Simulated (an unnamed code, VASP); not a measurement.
**One calculation of LiCl, two programs**

```xyz
2
Lattice="0.0000 2.5560 2.5560 2.5560 0.0000 2.5560 2.5560 2.5560 0.0000" Properties=species:S:1:pos:R:3 pbc="T T T"
Li    0.0000    0.0000    0.0000
Cl    2.5560    2.5560    2.5560
```

Alike in both runs: task single point; functional PBE-based screened hybrid with a share of 0.1 of exact exchange and HFSCREEN = 0.2078; k mesh 4 × 4 × 4; no spin polarisation.

```csv
,VASP,unnamed code
version,VASP 6.6.1,unnamed code
potentials or method,"VASP PAW PBE potentials, release 64 (Li_sv, Cl)",plane waves
plane-wave cutoff (eV),520,420
occupations,"gaussian, width 0.01 eV",fixed
valence electrons in the cell,10,10
```

VASP gave:

| Property | Result |
| --- | --- |
| gap on the k mesh at the Fermi level (eV) | 6.95 |

Task: What did the unnamed code give for the same quantities?

Result: gap on the k mesh at the Fermi level (eV): 6.94.

VASP's potentials were made for PBE, not for PBE-based screened hybrid. The unnamed code's warnings: stress exchange threshold loose, stress scf threshold loose.

The k mesh is coarse, so the values compare programs but aren't converged. Noted on VASP's run: the cutoff is under 1.25 times that of the potentials, so the pressure is a little rough.

How long it took:

|  | VASP | unnamed code |
| --- | --- | --- |
| wall time | not given | 3.4 s |
| run on | 1 core | 4 threads |
| processor | AMD EPYC 7571 | Arm Neoverse N1 |
| launch command | `mpirun -np 1 vasp_std > vasp.out` | `dft run input.yaml --threads 4 --pin off --max-ram 3686MiB --backend cpu --events-out ev --progress --plain --runs-dir out` |

Each run was timed once on a host shared with other jobs, which can slow it. A run may also have computed things that aren't shown. The unnamed code was a development build.
